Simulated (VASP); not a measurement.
# Ir (Fm-3m) in VASP: further runs, part 2 of 2

VASP 6.6.1. Earlier steps stand in the parts before.

### Step 4. Single point, LDA (13.01 Å³/atom)

This run uses another cell than the first one, of 13.01 Å³/atom.

Contents of INCAR:

```
ALGO     = Normal         # electronic algorithm
EDIFF    = 1E-6           # SCF threshold, eV
ENCUT    = 500            # plane-wave cutoff, eV
GGA      = CA             # functional
GGA_COMPAT= False        
ISIF     = 2              # what is computed and relaxed
ISMEAR   = 0              # smearing method
LASPH    = True           # aspherical terms in the spheres
LCHARG   = False          # write CHGCAR
LREAL    = False          # projectors in reciprocal space
LWAVE    = False          # write WAVECAR
NBANDS   = 10             # bands
NELM     = 120            # most SCF steps
PREC     = Accurate       # precision mode
SIGMA    = 0.1            # smearing width, eV
```

Contents of KPOINTS:

```
k-points
0
Gamma
  18 18 18
```

Contents of POSCAR:

```
Ir
1.0
    0.0000000000      1.8665699832      1.8665699832
    1.8665699832      0.0000000000      1.8665699832
    1.8665699832      1.8665699832      0.0000000000
Ir
1
Direct
    0.0000000000      0.0000000000      0.0000000000
```

Potentials or basis: VASP PAW LDA potentials, release 64 (Ir).

Run with:

```
cat potpaw_LDA.64/Ir/POTCAR > POTCAR
mpirun -np 1 vasp_std > vasp.out
```

OUTCAR:

```text
EDIFF = 1E-6
   ENCUT = 500
   GGA = CA
   ISIF = 2
   ISMEAR = 0
   LASPH = True
   LREAL = False
   NELM = 120
   PREC = Accurate

 ion  position               nearest neighbor table
   1  0.000  0.000  0.000-

  LATTYP: Found a face centered cubic cell.
 ALAT       =     3.7331399664

  Lattice vectors:

 A1 = (   0.0000000000,   1.8665699832,   1.8665699832)
 A2 = (   1.8665699832,   0.0000000000,   1.8665699832)
 A3 = (   1.8665699832,   1.8665699832,   0.0000000000)

Analysis of symmetry for initial positions (statically):
=====================================================================
 Subroutine PRICEL returns:
 Original cell was already a primitive cell.

 Routine SETGRP: Setting up the symmetry group for a
 face centered cubic supercell.

 Subroutine GETGRP returns: Found 48 space group operations
 (whereof 48 operations were pure point group operations)
 out of a pool of 48 trial point group operations.

The static configuration has the point symmetry O_h .

Analysis of symmetry for dynamics (positions and initial velocities):
=====================================================================
 Subroutine PRICEL returns:
 Original cell was already a primitive cell.

 Routine SETGRP: Setting up the symmetry group for a
 face centered cubic supercell.

 Subroutine GETGRP returns: Found 48 space group operations
 (whereof 48 operations were pure point group operations)
 out of a pool of 48 trial point group operations.

The dynamic configuration has the point symmetry O_h .

 Subroutine INISYM returns: Found 48 space group operations
 (whereof 48 operations are pure point group operations),
 and found     1 'primitive' translations

----------------------------------------------------------------------------------------

                                     Primitive cell
[... 111 lines left out ...]
  Fermi-wavevector in a.u.,A,eV,Ry     =   1.447998  2.736320 28.527324  2.096699
  Thomas-Fermi vector in A             =   2.565889
   LORBIT       =      0    0 simple, 1 ext, 2 COOP (PROOUT), +10 PAW based schemes
   GGA     = CA    functional components
   LHFCALC =     F    Hartree Fock is set to
   AEXX    =    0.0000 exact exchange contribution
   IVDW    =     0    specifies the selected vdW correction
   LEPSILON=     F    determine dielectric tensor
   LRPA    =     F    only Hartree local field effects (RPA)
 non-spin polarized calculation
 Gauss-broadening in eV      SIGMA  =   0.10
  energy-cutoff  :      500.00
  volume of cell :       13.01
 maximum number of plane-waves:       342
   NGX =  9   NGY =  9   NGZ =  9

 number of electron       8.9999999 magnetization

 Free energy of the ion-electron system (eV)
  ---------------------------------------------------
  ext. energy  EPLUGINS =         0.00000000
  ---------------------------------------------------
  free energy    TOTEN  =       -10.24087155 eV

  energy without entropy =      -10.23652176  energy(sigma->0) =      -10.23869666

 E-fermi :  11.9008     XC(G=0): -14.6288

 val. band max:       11.8889836061   @ k =   0.5000   0.2222   0.1111
 cond. band min:      11.9206657321   @ k =   0.3333   0.1111   0.0556
 fundamental gap:      0.0316821260
 Fermi energy:        11.9007552537

 k-point     1 :       0.0000    0.0000    0.0000
  band No.  band energies     occupation
      1      -0.1743      2.00000
      2       7.4064      2.00000
      3       7.4064      2.00000
      4       7.4064      2.00000
      5      10.5179      2.00000
      6      10.5179      2.00000
      7      25.9894      0.00000
      8      32.0454      0.00000
      9      32.0454      0.00000
     10      32.0454      0.00000
[... 287 lines left out ...]
 k-point    24 :      -0.2222    0.0556    0.0000
  band No.  band energies     occupation
      1       2.1887      2.00000
      2       6.6899      2.00000
      3       7.9279      2.00000
      4       8.0270      2.00000
      5      10.1509      2.00000
      6      11.1511      2.00000
      7      26.3196      0.00000
      8      29.3538      0.00000
      9      34.8190      0.00000
     10      36.1429      0.00000

 [... further k-points ...]

------------------------ aborting loop because EDIFF is reached ----------------------------------------

  FORCE on cell =-STRESS in cart. coord.  units (eV):
  Direction    XX          YY          ZZ          XY          YZ          ZX
  --------------------------------------------------------------------------------------
  -------------------------------------------------------------------------------------
  Total        2.6578015      2.6578015      2.6578015      0.0000000     -0.0000000      0.0000000
  in kB      327.3936875    327.3936875    327.3936875      0.0000000     -0.0000000      0.0000000
  external PRESSURE =     327.3936875 kB  Pullay stress =       0.0000000 kB

 VOLUME and BASIS-vectors are now :
 -----------------------------------------------------------------------------
  energy-cutoff  :      500.00
  volume of cell :       13.01
      direct lattice vectors                 reciprocal lattice vectors
     0.000000000  1.866569983  1.866569983    -0.267871017  0.267871017  0.267871017
     1.866569983  0.000000000  1.866569983     0.267871017 -0.267871017  0.267871017
     1.866569983  1.866569983  0.000000000     0.267871017  0.267871017 -0.267871017

 POSITION                                       TOTAL-FORCE (eV/Angst)
 -----------------------------------------------------------------------------------
      0.00000      0.00000      0.00000        -0.000000      0.000000     -0.000000
 -----------------------------------------------------------------------------------
    total drift:                                0.000000      0.000000      0.000000

  FREE ENERGIE OF THE ION-ELECTRON SYSTEM (eV)
  ---------------------------------------------------
  free  energy   TOTEN  =       -10.2408715545 eV

  energy  without entropy=      -10.2365217590  energy(sigma->0) =      -10.23869666
```

OSZICAR:

```text
N       E                     dE             d eps       ncg     rms          rms(c)
DAV:   1     0.474194472293E+02    0.47419E+02   -0.42730E+03  3924   0.802E+02
DAV:   2    -0.990445631622E+01   -0.57324E+02   -0.54857E+02  3992   0.202E+02
DAV:   3    -0.108070502688E+02   -0.90259E+00   -0.89956E+00  4546   0.306E+01
DAV:   4    -0.108159008281E+02   -0.88506E-02   -0.88481E-02  4514   0.275E+00
DAV:   5    -0.108160701336E+02   -0.16931E-03   -0.16930E-03  4580   0.352E-01    0.198E+01
DAV:   6    -0.103523072170E+02    0.46376E+00   -0.68897E-01  4408   0.104E+01    0.843E+00
DAV:   7    -0.102486203955E+02    0.10369E+00   -0.24822E-01  5034   0.570E+00    0.153E+00
DAV:   8    -0.102418508867E+02    0.67695E-02   -0.27113E-03  4300   0.675E-01    0.431E-01
DAV:   9    -0.102408749601E+02    0.97593E-03   -0.91396E-04  4520   0.453E-01    0.490E-02
DAV:  10    -0.102408713843E+02    0.35758E-05   -0.89953E-06  5186   0.278E-02    0.607E-03
DAV:  11    -0.102408715545E+02   -0.17021E-06   -0.22804E-07  2376   0.371E-03
   1 F= -.10240872E+02 E0= -.10238697E+02  d E =-.434980E-02
```

Wall time 16 s (1 thread of Intel Xeon 8481C, shared host); peak memory 0.14 GiB.

Results:

| Item | Value |
| --- | --- |
| Free energy | -10.2409 eV |
| Pressure | 32.7 GPa |
| Band gap on the k mesh | zero (an odd number of electrons rules out a gap without spin polarisation) |

Caveat: the cell stands under pressure; spin-orbit coupling is left out, which moves the levels of the heavy elements.

### Step 5. Single point, LDA

This run uses another cell than the first one, of 13.84 Å³/atom.

Contents of INCAR:

```
SYSTEM = Ir
PREC     = Accurate       ! precision mode
ENCUT    = 500            ! plane-wave cutoff, eV
EDIFF    = 1E-6           ! SCF threshold, eV
ISMEAR   = 0              ! smearing method
SIGMA    = 0.1            ! smearing width, eV
LREAL    = .False.        ! projectors in reciprocal space
LASPH    = .True.         ! aspherical terms in the spheres
NELM     = 120            ! most SCF steps
ALGO     = Normal         ! electronic algorithm
ISIF     = 2              ! what is computed and relaxed
LWAVE    = .False.        ! write WAVECAR
LCHARG   = .False.        ! write CHGCAR
GGA      = CA             ! functional
NBANDS   = 10             ! bands
GGA_COMPAT= .False.
```

Contents of KPOINTS:

```
Automatic mesh
0
Gamma
  18 18 18
  0 0 0
```

Contents of POSCAR:

```
Ir
1.0
    0.0000000000      1.9054679998      1.9054679998
    1.9054679998      0.0000000000      1.9054679998
    1.9054679998      1.9054679998      0.0000000000
Ir
1
Direct
    0.0000000000      0.0000000000      0.0000000000
```

Potentials or basis: VASP PAW LDA potentials, release 64 (Ir).

Run with:

```
cat potpaw_LDA.64/Ir/POTCAR > POTCAR
mpirun -np 1 vasp_std > vasp.out
```

OUTCAR:

```text
SYSTEM = Ir
   PREC = Accurate
   ENCUT = 500
   EDIFF = 1E-6
   ISMEAR = 0
   LREAL = .False.
   LASPH = .True.
   NELM = 120
   ISIF = 2
   GGA = CA

 ion  position               nearest neighbor table
   1  0.000  0.000  0.000-

  LATTYP: Found a face centered cubic cell.
 ALAT       =     3.8109359996

  Lattice vectors:

 A1 = (   0.0000000000,   1.9054679998,   1.9054679998)
 A2 = (   1.9054679998,   0.0000000000,   1.9054679998)
 A3 = (   1.9054679998,   1.9054679998,   0.0000000000)

Analysis of symmetry for initial positions (statically):
=====================================================================
 Subroutine PRICEL returns:
 Original cell was already a primitive cell.

 Routine SETGRP: Setting up the symmetry group for a
 face centered cubic supercell.

 Subroutine GETGRP returns: Found 48 space group operations
 (whereof 48 operations were pure point group operations)
 out of a pool of 48 trial point group operations.

The static configuration has the point symmetry O_h .

Analysis of symmetry for dynamics (positions and initial velocities):
=====================================================================
 Subroutine PRICEL returns:
 Original cell was already a primitive cell.

 Routine SETGRP: Setting up the symmetry group for a
 face centered cubic supercell.

 Subroutine GETGRP returns: Found 48 space group operations
 (whereof 48 operations were pure point group operations)
 out of a pool of 48 trial point group operations.

The dynamic configuration has the point symmetry O_h .

 Subroutine INISYM returns: Found 48 space group operations
 (whereof 48 operations are pure point group operations),
 and found     1 'primitive' translations

----------------------------------------------------------------------------------------

                                     Primitive cell

[... 111 lines left out ...]
  Thomas-Fermi vector in A             =   2.539564
   LORBIT       =      0    0 simple, 1 ext, 2 COOP (PROOUT), +10 PAW based schemes
   GGA     = CA    functional components
   LHFCALC =     F    Hartree Fock is set to
   AEXX    =    0.0000 exact exchange contribution
   IVDW    =     0    specifies the selected vdW correction
   LEPSILON=     F    determine dielectric tensor
   LRPA    =     F    only Hartree local field effects (RPA)
 non-spin polarized calculation
 Gauss-broadening in eV      SIGMA  =   0.10
  energy-cutoff  :      500.00
  volume of cell :       13.84
 maximum number of plane-waves:       361
   NGX =  9   NGY =  9   NGZ =  9

 number of electron       9.0000001 magnetization

 Free energy of the ion-electron system (eV)
  ---------------------------------------------------
  ext. energy  EPLUGINS =         0.00000000
  ---------------------------------------------------
  free energy    TOTEN  =       -10.32841726 eV

  energy without entropy =      -10.32352771  energy(sigma->0) =      -10.32597248

 E-fermi :  10.7402     XC(G=0): -14.2679

 val. band max:       10.7327555642   @ k =   0.5000   0.2222   0.1111
 cond. band min:      10.7537824911   @ k =   0.3333   0.1111   0.0556
 fundamental gap:      0.0210269269
 Fermi energy:        10.7402399138

 k-point     1 :       0.0000    0.0000    0.0000
  band No.  band energies     occupation
      1      -0.6401      2.00000
      2       6.6539      2.00000
      3       6.6539      2.00000
      4       6.6539      2.00000
      5       9.4780      2.00000
      6       9.4780      2.00000
      7      25.0020      0.00000
      8      30.6745      0.00000
      9      30.6745      0.00000
     10      30.6745      0.00000
[... 287 lines left out ...]
 k-point    24 :      -0.2222    0.0556    0.0000
  band No.  band energies     occupation
      1       1.6112      2.00000
      2       5.9843      2.00000
      3       7.1349      2.00000
      4       7.2273      2.00000
      5       9.1630      2.00000
      6      10.0612      2.00000
      7      24.9783      0.00000
      8      27.8244      0.00000
      9      33.0055      0.00000
     10      34.2379      0.00000

 [... further k-points ...]

------------------------ aborting loop because EDIFF is reached ----------------------------------------

  FORCE on cell =-STRESS in cart. coord.  units (eV):
  Direction    XX          YY          ZZ          XY          YZ          ZX
  --------------------------------------------------------------------------------------
  -------------------------------------------------------------------------------------
  Total        0.2229400      0.2229400      0.2229400      0.0000000      0.0000000      0.0000000
  in kB       25.8144899     25.8144899     25.8144899      0.0000000      0.0000000      0.0000000
  external PRESSURE =      25.8144899 kB  Pullay stress =       0.0000000 kB

 VOLUME and BASIS-vectors are now :
 -----------------------------------------------------------------------------
  energy-cutoff  :      500.00
  volume of cell :       13.84
      direct lattice vectors                 reciprocal lattice vectors
     0.000000000  1.905468000  1.905468000    -0.262402727  0.262402727  0.262402727
     1.905468000  0.000000000  1.905468000     0.262402727 -0.262402727  0.262402727
     1.905468000  1.905468000  0.000000000     0.262402727  0.262402727 -0.262402727

 POSITION                                       TOTAL-FORCE (eV/Angst)
 -----------------------------------------------------------------------------------
      0.00000      0.00000      0.00000         0.000000      0.000000      0.000000
 -----------------------------------------------------------------------------------
    total drift:                                0.000000      0.000000      0.000000

  FREE ENERGIE OF THE ION-ELECTRON SYSTEM (eV)
  ---------------------------------------------------
  free  energy   TOTEN  =       -10.3284172595 eV

  energy  without entropy=      -10.3235277094  energy(sigma->0) =      -10.32597248
```

Wall time 12 s (1 thread of Intel Xeon 8481C, shared host); peak memory 0.14 GiB.

Results:

```yaml
Free_energy: -10.3284 eV
Pressure: 2.6 GPa
Band_gap_on_the_k_mesh: zero (an odd number of electrons rules out a gap without spin polarisation)
```

Caveat: spin-orbit coupling is left out, which moves the levels of the heavy elements.

### Step 6. Summary

| cell | gap on the mesh (eV) | pressure (GPa) |
| --- | --- | --- |
| a = 2.611 Å, angles 60.0°, 1 atom | none | 52.5 |
| a = 2.668 Å, angles 60.0°, 1 atom | none | 16.3 |
| a = 2.640 Å, angles 60.0°, 1 atom | none | 32.7 |
| a = 2.695 Å, angles 60.0°, 1 atom | none | 2.6 |

Alike in all rows: task single point; level LDA; potentials or basis VASP PAW LDA potentials, release 64 (Ir); no spin polarisation; k mesh 18 × 18 × 18; cutoff (eV) 500; smearing gaussian 0.1 eV.

Caveats: spin-orbit coupling is left out, which moves the levels of the heavy elements; the cell stands under pressure (at least some runs).

Total energies depend on the potentials used, so only differences within one code and one set of settings carry meaning.

The gap in the log of VASP goes by the Fermi energy; the results here count the filled bands.